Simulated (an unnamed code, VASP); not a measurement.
**CdTe: VASP beside the unnamed code**

Contents of INCAR:

```
SYSTEM = CdTe
ALGO = Normal
EDIFF = 1E-6
ENCUT = 500
GGA = PE
GGA_COMPAT = .FALSE.
ISIF = 2
ISMEAR = 0
LASPH = .TRUE.
LCHARG = .FALSE.
LREAL = .FALSE.
LWAVE = .FALSE.
NBANDS = 26
NELM = 120
PREC = Accurate
SIGMA = 0.02
```

The input KPOINTS:

```
k-points
0
G
  8 6 8
  0 0 0
```

The input POSCAR:

```
CdTe
1.0
    4.6921032884      0.0000000000      0.0000000000
    0.0000000000      6.6356361065      0.0000000000
    0.0000000000      0.0000000000      4.6694399937
Cd Te
2 2
Direct
    0.0000000000     -0.0004447223      0.0000000000
    0.5000000000      0.4995552777      0.5000000000
    0.0000000000      0.2504447223      0.5000000000
    0.5000000000      0.7504447223      0.0000000000
```

Input for the unnamed code:

```yaml
crystal:
  lattice:
    - [4.6921032884, 0.0, 0.0]
    - [0.0, 6.6356361065, 0.0]
    - [0.0, 0.0, 4.6694399937]
  atoms:
    - { symbol: Cd, position: [0.0, -0.0004447223, 0.0] }
    - { symbol: Cd, position: [0.5, 0.4995552777, 0.5] }
    - { symbol: Te, position: [0.0, 0.2504447223, 0.5] }
    - { symbol: Te, position: [0.5, 0.7504447223, 0.0] }
basis:
  ecutwfc: 420
kpoints:
  mp_grid: { grid: [8, 6, 8] }
  band_path:
    path:
      - [[0.0, 0.0, 0.0], [0.0, -1.0, 0.0], [0.0, -1.0, 0.25240921]]
      - [[0.0, 0.0, 0.74759079], [0.0, 0.0, 0.0], [-0.75, 0.0, 0.0]]
      - [[-0.25, -1.0, 0.0], [0.0, -1.0, 0.0]]
      - [[0.0, 0.0, 0.0], [0.0, -0.5, 0.5], [-0.5, -0.5, 0.5], [-0.5, -0.5, 0.0], [0.0, 0.0, 0.0], [-0.5, 0.0, 0.5], [-0.5, -0.5, 0.5]]
    npoints: 10
hamiltonian:
  xc: pbe
  pseudopotentials: { kind: paw }
scf:
  occupations: { method: gaussian, width: 0.02 }
  n_extra_bands: 8
output:
  forces: true
  stress: true
  eigenvalues: true
```

Alike in both runs: task single point; functional PBE; k mesh 8 × 6 × 8; occupations gaussian, width 0.02 eV; no spin polarisation.

|  | VASP | unnamed code |
| --- | --- | --- |
| version | VASP 6.6.1 | unnamed code |
| potentials or method | VASP PAW PBE potentials, release 64 (Cd, Te) | scalar-relativistic, plane waves, PAW |
| plane-wave cutoff (eV) | 500 | 420 |
| valence electrons in the cell | 36 | 72 |

VASP gave:

- gap on the k mesh at the Fermi level (eV): 0.56
- least direct gap on the mesh (eV): 0.56
- pressure (GPa): 0.0
- traceless stress, the component that is largest in VASP (GPa): 0.11

Which values does the unnamed code return?

gap on the k mesh at the Fermi level (eV): 0.56; least direct gap on the mesh (eV): 0.56; pressure (GPa): -0.1; traceless stress, the component that is largest in VASP (GPa): 0.11.

With one functional, cell and mesh, what is left measures potentials, basis and numerics. VASP's potentials hold 36 valence electrons a cell and the unnamed code's 72, so a difference there can come from the potentials and not from the codes.

Spin-orbit coupling is off throughout.

Run times:

|  | VASP | unnamed code |
| --- | --- | --- |
| wall time | not given | 32 s |
| run on | 1 core | 4 threads |
| processor | virtual AMD Turin | Intel Xeon at 2.7 GHz |
| launch command | `mpirun -np 1 vasp_std > vasp.out` | `dft run input.yaml --threads 4 --pin off --max-ram 10240MiB --backend cpu --events-out ev --progress --plain --runs-dir out` |

Each time is that of a single run on a shared host, so it is rough. A run may also have computed things that aren't shown. The unnamed code was a development build. These times show the scale of the cost.
